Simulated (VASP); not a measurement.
# WS2 (P6_3/mmc) in VASP: a series of runs

Runs on WS2. Level: LDA. Tasks: single point.

All numbers are computed with VASP 6.6.1; they aren't measurements. Logs are shortened: lines on timing, memory, paths and dates and some standing lists are left out, and cuts for length are marked.

## (1) The cell of the first run

Symmetry: P6_3/mmc, No. 194, hexagonal system. Conventional cell: a = 3.070 Å, b = 3.070 Å, c = 11.932 Å, α = 90.00°, β = 90.00°, γ = 120.00°. Within 3.2 Å of W (site symmetry -6m2) lie 6 S at 2.40 Å and 6 W at 3.07 Å. S (site symmetry 3m) has 3 W at 2.40 Å and 10 S at 3.07 to 3.26 Å within 3.3 Å.

## (2) Single point, LDA (atoms shifted along a free coordinate)

The input, INCAR:

```
PREC = Accurate
ENCUT = 520
EDIFF = 1E-7
ISMEAR = 0
SIGMA = 0.05
LREAL = F
LASPH = T
NELM = 100
ALGO = Normal
ISIF = 2
LWAVE = F
LCHARG = F
GGA = CA
NBANDS = 35
```

The input, KPOINTS:

```
Automatic mesh
0
Gamma
  12 12 4
```

The input, POSCAR:

```
WS2
1.0
    3.0699997110      0.0000000000      0.0000000000
   -1.5349998555      2.6586977394      0.0000000000
    0.0000000000      0.0000000000     11.9320752480
W S
2 4
Direct
    0.3333333333      0.6666666667      0.2500000000
    0.6666666667      0.3333333333      0.7500000000
    0.3333333333      0.6666666667      0.6145775701
    0.6666666667      0.3333333333      0.1145775701
    0.3333333333      0.6666666667      0.8854224299
    0.6666666667      0.3333333333      0.3854224299
```

Potentials or basis: VASP PAW LDA potentials, release 64 (W_sv, S).

The run is started by

```sh
$ cat potpaw_LDA.64/W_sv/POTCAR potpaw_LDA.64/S/POTCAR > POTCAR
$ mpirun -np 1 vasp_std > vasp.out
```

OUTCAR:

```text
PREC = Accurate
   ENCUT = 520
   EDIFF = 1E-7
   ISMEAR = 0
   LREAL = F
   LASPH = T
   NELM = 100
   ISIF = 2
   GGA = CA

 ion  position               nearest neighbor table
   1  0.333  0.667  0.250-   4 2.40   6 2.40   4 2.40   6 2.40   4 2.40   6 2.40
   2  0.667  0.333  0.750-   3 2.40   5 2.40   3 2.40   5 2.40   3 2.40   5 2.40
   3  0.333  0.667  0.615-   2 2.40   2 2.40   2 2.40
   4  0.667  0.333  0.115-   1 2.40   1 2.40   1 2.40
   5  0.333  0.667  0.885-   2 2.40   2 2.40   2 2.40
   6  0.667  0.333  0.385-   1 2.40   1 2.40   1 2.40

  LATTYP: Found a hexagonal cell.
 ALAT       =     3.0699997110
 C/A-ratio  =     3.8866698278

  Lattice vectors:

 A1 = (   3.0699997110,   0.0000000000,   0.0000000000)
 A2 = (  -1.5349998555,   2.6586977394,   0.0000000000)
 A3 = (   0.0000000000,   0.0000000000,  11.9320752480)

Analysis of symmetry for initial positions (statically):
=====================================================================
 Subroutine PRICEL returns:
 Original cell was already a primitive cell.

 Routine SETGRP: Setting up the symmetry group for a
 hexagonal supercell.

 Subroutine GETGRP returns: Found 24 space group operations
 (whereof 12 operations were pure point group operations)
 out of a pool of 24 trial point group operations.

The static configuration has the point symmetry D_3d.
 The point group associated with its full space group is D_6h.

Analysis of symmetry for dynamics (positions and initial velocities):
=====================================================================
 Subroutine PRICEL returns:
 Original cell was already a primitive cell.

 Routine SETGRP: Setting up the symmetry group for a
 hexagonal supercell.

 Subroutine GETGRP returns: Found 24 space group operations
 (whereof 12 operations were pure point group operations)
 out of a pool of 24 trial point group operations.

The dynamic configuration has the point symmetry D_3d.
 The point group associated with its full space group is D_6h.

 Subroutine INISYM returns: Found 24 space group operations
 (whereof 12 operations are pure point group operations),
 and found     1 'primitive' translations

----------------------------------------------------------------------------------------

                                     Primitive cell

  volume of cell :      97.3920

  direct lattice vectors                    reciprocal lattice vectors
     3.069999711  0.000000000  0.000000000     0.325732930  0.188061995  0.000000000
    -1.534999855  2.658697739  0.000000000     0.000000000  0.376123989  0.000000000
     0.000000000  0.000000000 11.932075248     0.000000000  0.000000000  0.083807718

  length of vectors
     3.069999711  3.069999711 11.932075248     0.376123989  0.376123989  0.083807718

  position of ions in fractional coordinates (direct lattice)
     0.333333333  0.666666667  0.250000000
     0.666666667  0.333333333  0.750000000
     0.333333333  0.666666667  0.614577570
     0.666666667  0.333333333  0.114577570
     0.333333333  0.666666667  0.885422430
     0.666666667  0.333333333  0.385422430

  ion indices of the primitive-cell ions
   primitive index   ion index
                 1           1
                 2           2
                 3           3
                 4           4
                 5           5
                 6           6

----------------------------------------------------------------------------------------

 KPOINTS: Automatic mesh

Automatic generation of k-mesh.
 Grid dimensions read from file:
 generate k-points for:   12   12    4

 Generating k-lattice:

  Cartesian coordinates                     Fractional coordinates (reciprocal lattice)
     0.027144411  0.015671833  0.000000000     0.083333333 -0.000000000  0.000000000
     0.000000000  0.031343666  0.000000000     0.000000000  0.083333333  0.000000000
     0.000000000  0.000000000  0.020951930     0.000000000  0.000000000  0.250000000

  Length of vectors
     0.031343666  0.031343666  0.020951930

  Shift w.r.t. Gamma in fractional coordinates (k-lattice)
     0.000000000  0.000000000  0.000000000

 Subroutine IBZKPT returns following result:
 ===========================================

 Found     57 irreducible k-points:

 Following reciprocal coordinates:
            Coordinates               Weight
  0.000000  0.000000  0.000000      1.000000
  0.083333  0.000000  0.000000      6.000000
  0.166667  0.000000  0.000000      6.000000
  0.250000  0.000000  0.000000      6.000000
  0.333333  0.000000  0.000000      6.000000
  0.416667  0.000000  0.000000      6.000000
[... 16 lines left out ...]
  0.250000  0.000000  0.250000     12.000000
  0.333333  0.000000  0.250000     12.000000
 [... further k-points ...]
   k-points           NKPTS =     57   k-points in BZ     NKDIM =     57   number of bands    NBANDS=     35
   number of dos      NEDOS =    301   number of ions     NIONS =      6
   total plane-waves  NPLWV =  51840
   dimension x,y,z NGX =    24 NGY =   24 NGZ =   90
   dimension x,y,z NGXF=    48 NGYF=   48 NGZF=  180
   ions per type =               2   4
   NGX,Y,Z   is equivalent  to a cutoff of  13.00, 13.00, 12.54 a.u.
   NGXF,Y,Z  is equivalent  to a cutoff of  25.99, 25.99, 25.08 a.u.
 SYSTEM =  unknown system
   PREC   = accura    normal or accurate (medium, high low for compatibility)
   ISTART =      0    job   : 0-new  1-cont  2-samecut
   ICHARG =      2    charge: 1-file 2-atom 10-const
   ISPIN  =      1    spin polarized calculation?
   LNONCOLLINEAR =      F non collinear calculations
   LSORBIT =      F    spin-orbit coupling
   LASPH  =      T    aspherical Exc in radial PAW
   ENCUT  =  520.0 eV  38.22 Ry    6.18 a.u.   5.71  5.71 22.19*2*pi/ulx,y,z
   NELM   =    100;   NELMIN=  2; NELMDL= -5     # of ELM steps
   EDIFF  = 0.1E-06   stopping-criterion for ELM
   LREAL  =      F    real-space projection
   EDIFFG = 0.1E-05   stopping-criterion for IOM
   NSW    =      0    number of steps for IOM
   IBRION =     -1    ionic relax: 0-MD 1-quasi-New 2-CG
   NFREE  =      0    steps in history (QN), initial steepest desc. (CG)
   ISIF   =      2    stress and relaxation
   ISYM   =      2    0-nonsym 1-usesym 2-fastsym
   POTIM  = 0.5000    time-step for ionic-motion
   TEBEG  =    0.0;   TEEND  =   0.0 temperature during run
   PSTRESS=    0.0 pullay stress
   NELECT =      52.0000    total number of electrons
   NUPDOWN=      -1.0000    fix difference up-down
   EMIN   =  10.00;   EMAX   =-10.00  energy-range for DOS
   EFERMI =   0.00;   METHOD = LEGACY
   ISMEAR =     0;   SIGMA  =   0.05  broadening in eV -4-tet -1-fermi 0-gaus
   EFERMI_NEDOS =   21; number of points for ismear=-14 and -15
   IALGO  =     38    algorithm
   IMIX   =      4    mixing-type and parameters
     AMIX     =   0.40;   BMIX     =  1.00
     AMIX_MAG =   1.60;   BMIX_MAG =  1.00
  volume/ion in A,a.u.               =      16.23       109.54
  Fermi-wavevector in a.u.,A,eV,Ry     =   1.328112  2.509769 23.999081  1.763883
  Thomas-Fermi vector in A             =   2.457374
   LORBIT       =      0    0 simple, 1 ext, 2 COOP (PROOUT), +10 PAW based schemes
   GGA     = CA    functional components
   LHFCALC =     F    Hartree Fock is set to
   AEXX    =    0.0000 exact exchange contribution
   IVDW    =     0    specifies the selected vdW correction
   LEPSILON=     F    determine dielectric tensor
   LRPA    =     F    only Hartree local field effects (RPA)
 non-spin polarized calculation
 Gauss-broadening in eV      SIGMA  =   0.05
  energy-cutoff  :      520.00
  volume of cell :       97.39
 maximum number of plane-waves:      2638
 NGX is ok and might be reduce to    24

 number of electron      51.9999995 magnetization

 Free energy of the ion-electron system (eV)
  ---------------------------------------------------
  ext. energy  EPLUGINS =         0.00000000
  ---------------------------------------------------
  free energy    TOTEN  =       -52.38811114 eV

  energy without entropy =      -52.38811114  energy(sigma->0) =      -52.38811114

 E-fermi :   8.7430     XC(G=0): -11.7793

 val. band max:        8.3942277300   @ k =   0.0000   0.0000   0.0000
 cond. band min:       9.0877338163   @ k =   0.1667   0.1667   0.0000
 fundamental gap:      0.6935060863
 Fermi energy:         8.7429904131

 k-point     1 :       0.0000    0.0000    0.0000
  band No.  band energies     occupation
      1     -65.5899      2.00000
      2     -65.5899      2.00000
      3     -30.1827      2.00000
      4     -30.1826      2.00000
      5     -29.8806      2.00000
      6     -29.8806      2.00000
[... 27 lines left out ...]
     34      11.1559      0.00000
     35      13.7658      0.00000

 k-point     2 :       0.0833    0.0000    0.0000
  band No.  band energies     occupation
      1     -65.5880      2.00000
      2     -65.5880      2.00000
      3     -30.1766      2.00000
      4     -30.1765      2.00000
      5     -29.9143      2.00000
      6     -29.9143      2.00000
[... 27 lines left out ...]
     34      11.2487      0.00000
     35      14.3350      0.00000

 k-point     3 :       0.1667    0.0000    0.0000
  band No.  band energies     occupation
      1     -65.5827      2.00000
      2     -65.5827      2.00000
      3     -30.1599      2.00000
      4     -30.1598      2.00000
      5     -30.0054      2.00000
      6     -30.0054      2.00000
[... 27 lines left out ...]
     34      11.8060      0.00000
     35      15.2886      0.00000
[... 723 lines left out ...]
 k-point    23 :       0.2500    0.0000    0.2500
  band No.  band energies     occupation
      1     -65.5755      2.00000
      2     -65.5755      2.00000
      3     -30.1370      2.00000
      4     -30.1370      2.00000
      5     -30.1277      2.00000
      6     -30.1277      2.00000
[... 27 lines left out ...]
     34      12.3084      0.00000
     35      15.0625      0.00000

 k-point    24 :       0.3333    0.0000    0.2500
  band No.  band energies     occupation
      1     -65.5683      2.00000
      2     -65.5683      2.00000
      3     -30.2477      2.00000
      4     -30.2477      2.00000
      5     -30.1141      2.00000
      6     -30.1140      2.00000
[... 27 lines left out ...]
     34      12.6653      0.00000
     35      14.1771      0.00000

 [... further k-points ...]

------------------------ aborting loop because EDIFF is reached ----------------------------------------

  FORCE on cell =-STRESS in cart. coord.  units (eV):
  Direction    XX          YY          ZZ          XY          YZ          ZX
  --------------------------------------------------------------------------------------
  -------------------------------------------------------------------------------------
  Total        2.6814106      2.6814106     -2.8760892     -0.0000000      0.0000000      0.0000000
  in kB       44.1113771     44.1113771    -47.3139980     -0.0000000      0.0000000      0.0000000
  external PRESSURE =      13.6362520 kB  Pullay stress =       0.0000000 kB

 VOLUME and BASIS-vectors are now :
 -----------------------------------------------------------------------------
  energy-cutoff  :      520.00
  volume of cell :       97.39
      direct lattice vectors                 reciprocal lattice vectors
     3.069999711  0.000000000  0.000000000     0.325732930  0.188061995  0.000000000
    -1.534999855  2.658697739  0.000000000     0.000000000  0.376123989  0.000000000
     0.000000000  0.000000000 11.932075248     0.000000000  0.000000000  0.083807718

 POSITION                                       TOTAL-FORCE (eV/Angst)
 -----------------------------------------------------------------------------------
     -0.00000      1.77247      2.98302         0.000000      0.000000     -0.000000
      1.53500      0.88623      8.94906        -0.000000      0.000000     -0.000000
     -0.00000      1.77247      7.33319        -0.000000      0.000000      0.694503
      1.53500      0.88623      1.36715         0.000000     -0.000000      0.694503
     -0.00000      1.77247     10.56493        -0.000000      0.000000     -0.694503
      1.53500      0.88623      4.59889         0.000000     -0.000000     -0.694503
 -----------------------------------------------------------------------------------
    total drift:                               -0.000000      0.000000     -0.000000

  FREE ENERGIE OF THE ION-ELECTRON SYSTEM (eV)
  ---------------------------------------------------
  free  energy   TOTEN  =       -52.3881111449 eV

  energy  without entropy=      -52.3881111449  energy(sigma->0) =      -52.38811114
```

Run time: 4.1 min. Hardware: 1 thread of Intel Xeon Platinum 8375C at 2.90GHz (Ice Lake), shared host; peak memory 0.28 GiB.

Results:

```yaml
Free_energy: -52.3881 eV
Pressure: 1.4 GPa
Largest_force: 0.695 eV/Å
Band_gap_on_the_k_mesh: 0.69 eV (least direct gap 1.87 eV)
```

Forces on the atoms (eV/Å):
```
W    0.000  0.000  0.000
W    0.000  0.000  0.000
S    0.000  0.000  0.695
S    0.000  0.000  0.695
S    0.000  0.000 -0.695
S    0.000  0.000 -0.695
```

Stress tensor (GPa, compression positive):
```
 4.41  0.00  0.00
 0.00  4.41  0.00
 0.00  0.00 -4.73
```

Caveat: the cell differs from its parent crystal (atoms shifted along a free coordinate); the stress differs along the axes, from -5 to 4 GPa; spin-orbit coupling is left out, which moves the levels of the heavy elements. A k mesh can miss the band edges.

## (3) Single point, LDA (atoms shifted along a free coordinate)

The input, INCAR:

```
ALGO = Normal ; EDIFF = 1E-7
ENCUT = 520 ; GGA = CA
ISIF = 2 ; ISMEAR = 0
LASPH = T ; LCHARG = F
LREAL = F ; LWAVE = F
NBANDS = 35 ; NELM = 60
PREC = Accurate ; SIGMA = 0.05
```

The input, KPOINTS:

```
k-points
0
Gamma
  12 12 4
```

The input, POSCAR:

```
WS2
1.0
    3.0699997110      0.0000000000      0.0000000000
   -1.5349998555      2.6586977394      0.0000000000
    0.0000000000      0.0000000000     11.9320752480
W S
2 4
Direct
    0.3333333333      0.6666666667      0.2500000000
    0.6666666667      0.3333333333      0.7500000000
    0.3333333333      0.6666666667      0.6008596918
    0.6666666667      0.3333333333      0.1008596918
    0.3333333333      0.6666666667      0.8991403082
    0.6666666667      0.3333333333      0.3991403082
```

Potentials or basis: VASP PAW LDA potentials, release 64 (W_sv, S).

The run is started by

```sh
$ cat potpaw_LDA.64/W_sv/POTCAR potpaw_LDA.64/S/POTCAR > POTCAR
$ mpirun -np 1 vasp_std > vasp.out
```

OUTCAR:

```text
EDIFF = 1E-7
   ENCUT = 520
   GGA = CA
   ISIF = 2
   ISMEAR = 0
   LASPH = T
   LREAL = F
   NELM = 60
   PREC = Accurate

 ion  position               nearest neighbor table
   1  0.333  0.667  0.250-   4 2.51   6 2.51   4 2.51   6 2.51   4 2.51   6 2.51
   2  0.667  0.333  0.750-   3 2.51   5 2.51   3 2.51   5 2.51   3 2.51   5 2.51
   3  0.333  0.667  0.601-   2 2.51   2 2.51   2 2.51
   4  0.667  0.333  0.101-   1 2.51   1 2.51   1 2.51
   5  0.333  0.667  0.899-   2 2.51   2 2.51   2 2.51
[... 1123 lines left out ...]
  -------------------------------------------------------------------------------------
  Total       -2.5601793     -2.5601793    -18.8133306     -0.0000000      0.0000000      0.0000000
  in kB      -42.1170239    -42.1170239   -309.4945357     -0.0000000      0.0000000      0.0000000
  external PRESSURE =    -131.2428612 kB  Pullay stress =       0.0000000 kB

 VOLUME and BASIS-vectors are now :
 -----------------------------------------------------------------------------
  energy-cutoff  :      520.00
  volume of cell :       97.39
      direct lattice vectors                 reciprocal lattice vectors
     3.069999711  0.000000000  0.000000000     0.325732930  0.188061995  0.000000000
    -1.534999855  2.658697739  0.000000000     0.000000000  0.376123989  0.000000000
     0.000000000  0.000000000 11.932075248     0.000000000  0.000000000  0.083807718

 POSITION                                       TOTAL-FORCE (eV/Angst)
 -----------------------------------------------------------------------------------
     -0.00000      1.77247      2.98302        -0.000000     -0.000000     -0.000000
      1.53500      0.88623      8.94906        -0.000000      0.000000     -0.000000
     -0.00000      1.77247      7.16950         0.000000     -0.000000      3.384525
      1.53500      0.88623      1.20347        -0.000000     -0.000000      3.384525
     -0.00000      1.77247     10.72861         0.000000      0.000000     -3.384525
      1.53500      0.88623      4.76257        -0.000000      0.000000     -3.384525
 -----------------------------------------------------------------------------------
    total drift:                               -0.000000      0.000000     -0.000000

  FREE ENERGIE OF THE ION-ELECTRON SYSTEM (eV)
  ---------------------------------------------------
  free  energy   TOTEN  =       -50.9881351278 eV

  energy  without entropy=      -50.9881351278  energy(sigma->0) =      -50.98813513
```

OSZICAR:

```text
N       E                     dE             d eps       ncg     rms          rms(c)
DAV:   1     0.502642224579E+03    0.50264E+03   -0.28247E+04  4286   0.150E+03
DAV:   2    -0.202760030212E+02   -0.52292E+03   -0.50468E+03  4518   0.418E+02
DAV:   3    -0.529171714860E+02   -0.32641E+02   -0.31784E+02  5000   0.975E+01
DAV:   4    -0.537489018962E+02   -0.83173E+00   -0.82592E+00  4870   0.157E+01
DAV:   5    -0.537628407389E+02   -0.13939E-01   -0.13929E-01  4804   0.221E+00    0.333E+01
DAV:   6    -0.517898464583E+02    0.19730E+01   -0.88428E+00  4756   0.200E+01    0.145E+01
DAV:   7    -0.516389363282E+02    0.15091E+00   -0.75664E+00  4496   0.136E+01    0.728E+00
DAV:   8    -0.509859216697E+02    0.65301E+00   -0.13058E+00  4553   0.746E+00    0.269E+00
DAV:   9    -0.509967394832E+02   -0.10818E-01   -0.15022E-01  4721   0.187E+00    0.134E+00
DAV:  10    -0.509883784607E+02    0.83610E-02   -0.35582E-02  4501   0.129E+00    0.355E-01
DAV:  11    -0.509882710457E+02    0.10741E-03   -0.26921E-03  4499   0.305E-01    0.140E-01
DAV:  12    -0.509881358686E+02    0.13518E-03   -0.26448E-04  4792   0.874E-02    0.358E-02
DAV:  13    -0.509881369825E+02   -0.11139E-05   -0.66109E-05  4833   0.328E-02    0.456E-02
DAV:  14    -0.509881361324E+02    0.85009E-06   -0.10513E-05  4568   0.148E-02    0.317E-02
DAV:  15    -0.509881358598E+02    0.27260E-06   -0.56069E-07  4011   0.377E-03    0.232E-02
DAV:  16    -0.509881351244E+02    0.73543E-06   -0.17588E-06  4639   0.888E-03    0.655E-03
DAV:  17    -0.509881351278E+02   -0.34424E-08   -0.99394E-08  2308   0.186E-03
   1 F= -.50988135E+02 E0= -.50988135E+02  d E =-.416717E-10
```

stdout:

```text
POSCAR found type information on POSCAR W S
 POSCAR found :  2 types and       6 ions
 scaLAPACK will be used
 LDA part: xc-table for (Slater(with rela. corr.)+CA(PZ))
 , standard interpolation
 POSCAR, INCAR and KPOINTS ok, starting setup
 FFT: planning ... GRIDC
 FFT: planning ... GRID_SOFT
 FFT: planning ... GRID
 WAVECAR not read
 entering main loop
```

Run time: 4 min. Hardware: 1 thread of Intel Xeon Platinum 8375C at 2.90GHz (Ice Lake), shared host; peak memory 0.28 GiB.

What came out:

* Free energy: -50.9881 eV
* Pressure: -13.1 GPa
* Largest force: 3.385 eV/Å
* Band gap on the k mesh: 0.40 eV (least direct gap 0.88 eV)

Forces in eV/Å, atoms in the order of the input:
```
W    0.000  0.000  0.000
W    0.000  0.000  0.000
S    0.000  0.000  3.385
S    0.000  0.000  3.385
S    0.000  0.000 -3.385
S    0.000  0.000 -3.385
```

Stress tensor (GPa, compression positive):
```
 -4.21   0.00   0.00
  0.00  -4.21   0.00
  0.00   0.00 -30.95
```

Caveat: the cell differs from its parent crystal (atoms shifted along a free coordinate); the stress differs along the axes, from -31 to -4 GPa; spin-orbit coupling is left out, which moves the levels of the heavy elements; forces of over 1 eV/Å act on the atoms, so gaps and moduli don't describe the material at rest. A k mesh can miss the band edges.
